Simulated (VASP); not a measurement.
The system is TiPbO4.

```
Pb Ti O
1.0
     0.00000    5.37023    0.00000
     5.37023    0.00000    0.00000
     2.68511    2.68511   -5.98246
Pb Ti O
2 2 8
Direct
  0.62500 0.87500 0.25000
  0.37500 0.12500 0.75000
  0.87500 0.62500 0.75000
  0.12500 0.37500 0.25000
  0.65810 0.30950 0.91180
  0.80950 0.43010 0.41180
  0.93010 0.77870 0.91180
  0.27870 0.15810 0.41180
  0.34190 0.69050 0.08820
  0.19050 0.56990 0.58820
  0.06990 0.22130 0.08820
  0.72130 0.84190 0.58820
```

```yaml
Program: VASP 6.6.1
Task: relaxation of cell and atoms
Functional: r2SCAN
Potentials_or_basis: VASP PAW PBE potentials, release 64 (Pb_d, Ti_sv, O)
Cutoff: 600 eV
k_mesh: 4 × 4 × 4
Occupations: fermi-dirac, width 0.1 eV
Spin: no spin polarisation
```

At the start: pressure -0.2 GPa; volume 14.38 Å³/atom.

**Question.** How do energy, volume and symmetry change on relaxing?

**Answer.** Over 25 steps the energy falls by 414.4 meV/atom and the volume is 11.61 Å³/atom (-19.3 %); space group I4_1/a (No. 88, to 0.1 Å) before and after.

Step by step:
```
step  energy change (eV)  largest force (eV/Å)  pressure (GPa)  volume (Å³)
   1              0.0000                3.8246           -0.21       172.53
   2             -1.8090                1.0126          -21.51       172.05
   3             -1.9548                0.4286          -17.99       172.17
   4             -4.2343                0.9125           -9.71       147.41
   5             -4.3489                1.2135           -5.63       142.73
   6             -4.6004                0.6689            2.43       138.75
   7             -4.6139                0.4888            0.79       139.46
   8             -4.6834                0.4031            0.01       139.77
   9             -4.7483                0.2256           -1.73       140.45
  10             -4.8030                0.2178            0.63       138.52
  11             -4.8228                0.2301            3.30       136.55
  12             -4.8563                0.1765            2.86       136.70
  13             -4.9200                0.2597            1.75       137.12
  14             -4.8601                0.8515            0.48       137.90
  15             -4.9300                0.3909            1.31       137.33
  16             -4.9576                0.2212            0.45       138.23
  17             -4.9698                0.0443           -0.50       139.32
  18             -4.9699                0.0404           -0.54       139.38
  19             -4.9709                0.0470            0.07       139.03
  20             -4.9709                0.0468            0.07       139.04
  21             -4.9713                0.0318            0.11       139.00
  22             -4.9716                0.0308            0.20       138.92
  23             -4.9720                0.0333            0.05       139.07
  24             -4.9721                0.0381           -0.18       139.28
  25             -4.9724                0.0110           -0.10       139.28
```

Final structure:
```cif
data_structure
_symmetry_space_group_name_H-M 'P 1'
_symmetry_Int_Tables_number 1
_cell_length_a 5.0338
_cell_length_b 5.0338
_cell_length_c 6.5485
_cell_angle_alpha 67.397
_cell_angle_beta 67.397
_cell_angle_gamma 90.000
_cell_volume 139.28
loop_
_atom_site_label
_atom_site_type_symbol
_atom_site_fract_x
_atom_site_fract_y
_atom_site_fract_z
_atom_site_occupancy
Pb1 Pb 0.62500 0.87500 0.25000 1
Pb2 Pb 0.37500 0.12500 0.75000 1
Ti1 Ti 0.87500 0.62500 0.75000 1
Ti2 Ti 0.12500 0.37500 0.25000 1
O1 O 0.59561 0.28709 0.91795 1
O2 O 0.78709 0.48644 0.41795 1
O3 O 0.98644 0.79496 0.91795 1
O4 O 0.29496 0.09561 0.41795 1
O5 O 0.40439 0.71291 0.08205 1
O6 O 0.21291 0.51356 0.58205 1
O7 O 0.01356 0.20504 0.08205 1
O8 O 0.70504 0.90439 0.58205 1
```

Caveat: the volume moved by over 15 % at a fixed basis, so the end points are rough; the PAW data sets were made with another functional, which shifts forces and pressure a little.

The r2SCAN cell relaxation behind this (12 atoms in its input) took 58 min of wall time on 4 MPI ranks of Intel Xeon Platinum 8488C (Sapphire Rapids). Command: `mpirun -np 4 vasp_std > vasp.out`. The host was shared with other jobs, which can slow a run.
